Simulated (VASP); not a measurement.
# Cr in VASP: single point with PBE

Aim: the single point of Cr with PBE.

All numbers are computed with VASP 6.6.1; they aren't measurements. Logs are shortened: lines on timing, memory, paths and dates and some standing lists are left out, and cuts for length are marked.

## 1. The cell of the first run

The cell holds a slab with vacuum, 7 atoms: a = 4.028 Å, b = 4.028 Å, c = 20.934 Å, α = 90.00°, β = 90.00°, γ = 120.00°.

## 2. Single point, PBE, collinear spin, ferromagnetic start

File INCAR:

```
SYSTEM = Cr
ALGO = Normal ; DIPOL = 0.5 0.5 0.500
EDIFF = 1E-7 ; ENCUT = 520
GGA = PE ; IDIPOL = 3
ISIF = 2 ; ISMEAR = -1
ISPIN = 2 ; LASPH = .True.
LCHARG = .True. ; LDIPOL = .True.
LELF = .True. ; LMAXMIX = 4
LORBIT = 11 ; LREAL = .False.
LVACPOTAV = .True. ; LVHAR = .True.
LWAVE = .False. ; MAGMOM = 2 2 2 2 2 2 2
NBANDS = 55 ; NELM = 150
PREC = Accurate ; SIGMA = 0.08
```

File KPOINTS:

```
k-points
0
Gamma
  10 10 1
  0 0 0
```

File POSCAR:

```
Cr
1.0
    4.0283716167      0.0000000000      0.0000000000
   -2.0141858084      3.4886721560      0.0000000000
    0.0000000000      0.0000000000     20.9337000000
Cr
7
Direct
    0.0000000000      0.0000000000      0.3821582549
    0.3333333340      0.6666666660      0.4214388365
    0.6666666670      0.3333333330      0.4607194182
    0.0000000000      0.0000000000      0.4999999998
    0.3333333340      0.6666666660      0.5392805818
    0.6666666670      0.3333333330      0.5785611635
    0.0000000000      0.0000000000      0.6178417451
```

Potentials or basis: VASP PAW PBE potentials, release 64 (Cr_pv).

Launch:

```bash
$ cat potpaw_PBE.64/Cr_pv/POTCAR > POTCAR
$ mpirun -np 1 vasp_std > vasp.out
```

OUTCAR:

```text
SYSTEM = Cr
   EDIFF = 1E-7
   ENCUT = 520
   GGA = PE
   ISIF = 2
   ISMEAR = -1
   ISPIN = 2
   LASPH = .True.
   LORBIT = 11
   LREAL = .False.
   NELM = 150
   PREC = Accurate

 ion  position               nearest neighbor table
   1  0.000  0.000  0.382-   4 2.47   2 2.47   2 2.47   2 2.47   3 2.85   3 2.85   3 2.85
   2  0.333  0.667  0.421-   1 2.47   1 2.47   3 2.47   3 2.47   3 2.47   1 2.47   5 2.47   4 2.85
                             4 2.85   4 2.85
   3  0.667  0.333  0.461-   4 2.47   2 2.47   4 2.47   4 2.47   2 2.47   2 2.47   6 2.47   1 2.85
                             1 2.85   1 2.85   5 2.85   5 2.85   5 2.85
   4  0.000  0.000  0.500-   1 2.47   3 2.47   5 2.47   5 2.47   3 2.47   3 2.47   7 2.47   5 2.47
                             2 2.85   2 2.85   6 2.85   2 2.85   6 2.85   6 2.85
   5  0.333  0.667  0.539-   6 2.47   4 2.47   4 2.47   6 2.47   6 2.47   2 2.47   4 2.47   7 2.85
                             7 2.85   3 2.85   7 2.85   3 2.85   3 2.85
   6  0.667  0.333  0.579-   7 2.47   5 2.47   7 2.47   7 2.47   5 2.47   5 2.47   3 2.47   4 2.85
                             4 2.85   4 2.85
   7  0.000  0.000  0.618-   6 2.47   6 2.47   6 2.47   4 2.47   5 2.85   5 2.85   5 2.85

  LATTYP: Found a hexagonal cell.
 ALAT       =     4.0283716167
 C/A-ratio  =     5.1965662535

  Lattice vectors:

 A1 = (   4.0283716167,   0.0000000000,   0.0000000000)
 A2 = (  -2.0141858084,   3.4886721560,   0.0000000000)
 A3 = (   0.0000000000,   0.0000000000,  20.9337000000)

Analysis of symmetry for initial positions (statically):
=====================================================================
 Subroutine PRICEL returns:
 Original cell was already a primitive cell.

 Routine SETGRP: Setting up the symmetry group for a
 hexagonal supercell.

 Subroutine GETGRP returns: Found 12 space group operations
 (whereof 12 operations were pure point group operations)
 out of a pool of 24 trial point group operations.

The static configuration has the point symmetry D_3d.

Analysis of symmetry for dynamics (positions and initial velocities):
=====================================================================
 Subroutine PRICEL returns:
 Original cell was already a primitive cell.

 Routine SETGRP: Setting up the symmetry group for a
 hexagonal supercell.

 Subroutine GETGRP returns: Found 12 space group operations
 (whereof 12 operations were pure point group operations)
 out of a pool of 24 trial point group operations.

The dynamic configuration has the point symmetry D_3d.

Analysis of structural, dynamic, and magnetic symmetry:
=====================================================================
 Subroutine PRICEL returns:
 Original cell was already a primitive cell.

[... 156 lines left out ...]
  free energy    TOTEN  =       -60.77629493 eV

  energy without entropy =      -60.63680512  energy(sigma->0) =      -60.70655002

 E-fermi :   0.3001     XC(G=0):  -4.9222

 val. band max:        0.2826168706   @ k =   0.4000   0.2000   0.0000
 cond. band min:       0.3166749756   @ k =   0.2000   0.1000   0.0000
 fundamental gap:      0.0340581050
 Fermi energy:         0.3000905230

 spin component 1

 k-point     1 :       0.0000    0.0000    0.0000
  band No.  band energies     occupation
      1     -43.6409      1.00000
      2     -43.6166      1.00000
      3     -43.3984      1.00000
      4     -43.3984      1.00000
      5     -43.3964      1.00000
      6     -43.3964      1.00000
[... 787 lines left out ...]
     53       1.7581      0.00000
     54       2.0441      0.00000
 Fermi energy:         0.3000905230

 spin component 2

 k-point     1 :       0.0000    0.0000    0.0000
  band No.  band energies     occupation
      1     -43.4076      1.00000
      2     -43.3713      1.00000
      3     -43.3713      1.00000
      4     -43.3346      1.00000
      5     -43.3346      1.00000
      6     -43.3140      1.00000
[... 787 lines left out ...]
     53       2.2843      0.00000
     54       2.3756      0.00000
 [bands above 54 left out]

------------------------ aborting loop because EDIFF is reached ----------------------------------------

  FORCE on cell =-STRESS in cart. coord.  units (eV):
  Direction    XX          YY          ZZ          XY          YZ          ZX
  --------------------------------------------------------------------------------------
  -------------------------------------------------------------------------------------
  Total       -2.2512510     -2.2512510     -1.1093822      0.0000000      0.0000000      0.0000000
  in kB      -12.2602358    -12.2602358     -6.0416572      0.0000000      0.0000000      0.0000000
  external PRESSURE =     -10.1873763 kB  Pullay stress =       0.0000000 kB

 VOLUME and BASIS-vectors are now :
 -----------------------------------------------------------------------------
  energy-cutoff  :      520.00
  volume of cell :      294.20
      direct lattice vectors                 reciprocal lattice vectors
     4.028371617  0.000000000  0.000000000     0.248239263  0.143321005  0.000000000
    -2.014185808  3.488672156  0.000000000     0.000000000  0.286642010  0.000000000
     0.000000000  0.000000000 20.933700000     0.000000000  0.000000000  0.047769864

 POSITION                                       TOTAL-FORCE (eV/Angst)
 -----------------------------------------------------------------------------------
      0.00000      0.00000      7.99999        -0.000000     -0.000000      0.113759
      0.00000      2.32578      8.82227         0.000000      0.000000      0.480269
      2.01419      1.16289      9.64456         0.000000     -0.000000     -0.656397
      0.00000      0.00000     10.46685        -0.000000     -0.000000      0.000000
      0.00000      2.32578     11.28914        -0.000000      0.000000      0.656397
      2.01419      1.16289     12.11143        -0.000000     -0.000000     -0.480269
      0.00000      0.00000     12.93371        -0.000000      0.000000     -0.113759
 -----------------------------------------------------------------------------------
    total drift:                               -0.000007      0.000004      0.000007

  FREE ENERGIE OF THE ION-ELECTRON SYSTEM (eV)
  ---------------------------------------------------
  free  energy   TOTEN  =       -60.7762949279 eV

  energy  without entropy=      -60.6368051195  energy(sigma->0) =      -60.70655002

 vacuum level on the upper side and lower side of the slab         4.202         4.202

 total charge

# of ion       s       p       d       tot
------------------------------------------
    1        0.379   6.166   4.184  10.730
    2        0.440   6.314   4.216  10.971
    3        0.427   6.345   4.215  10.987
    4        0.435   6.382   4.241  11.058
    5        0.427   6.345   4.215  10.987
    6        0.440   6.314   4.216  10.971
    7        0.379   6.166   4.184  10.730
--------------------------------------------------
tot          2.928  44.034  29.472  76.434

 magnetization (x)

# of ion       s       p       d       tot
------------------------------------------
    1        0.036  -0.012   2.443   2.467
    2       -0.039  -0.020  -1.884  -1.942
    3        0.010   0.001   1.263   1.274
    4       -0.020  -0.007  -1.448  -1.475
    5        0.010   0.001   1.263   1.274
    6       -0.039  -0.020  -1.884  -1.942
    7        0.036  -0.012   2.443   2.467
--------------------------------------------------
tot         -0.007  -0.067   2.196   2.122
```

OSZICAR:

```text
N       E                     dE             d eps       ncg     rms          rms(c)
DAV:   1     0.851804945734E+03    0.85180E+03   -0.51757E+04  4224   0.145E+03
DAV:   2    -0.281138146153E+02   -0.87992E+03   -0.85375E+03  3178   0.444E+02
DAV:   3    -0.686302043623E+02   -0.40516E+02   -0.39112E+02  4358   0.106E+02
[... 38 lines left out ...]
DAV:  42    -0.607762917998E+02   -0.24735E-05   -0.10825E-06  3007   0.211E-03    0.126E-03
DAV:  43    -0.607762934718E+02   -0.16721E-05   -0.42251E-07  2705   0.165E-03    0.121E-03
DAV:  44    -0.607762944821E+02   -0.10103E-05   -0.17028E-07  2585   0.107E-03    0.102E-03
DAV:  45    -0.607762948687E+02   -0.38659E-06   -0.68943E-08  2395   0.607E-04    0.774E-04
DAV:  46    -0.607762949279E+02   -0.59217E-07   -0.35972E-08  2280   0.480E-04
   1 F= -.60776295E+02 E0= -.60706550E+02  d E =-.139490E+00  mag=     2.1885
```

Run time: 32 min. Hardware: 1 thread of Intel Xeon Platinum 8488C (Sapphire Rapids), shared host; peak memory 0.65 GiB.

Results:

* Free energy: -60.7763 eV
* Largest force: 0.656 eV/Å
* Net moment: 2.19 μB per cell
* Site moments: Cr +2.47, -1.94, +1.27, -1.48 (each value once) μB
* Valence electrons inside the program's atomic spheres: Cr 10.73, 10.97, 10.99, 11.06 (each value once)

Forces in eV/Å, atoms in the order of the input:
```
Cr   0.000  0.000  0.114
Cr   0.000  0.000  0.480
Cr   0.000  0.000 -0.656
Cr   0.000  0.000  0.000
Cr   0.000  0.000  0.656
Cr   0.000  0.000 -0.480
Cr   0.000  0.000 -0.114
```
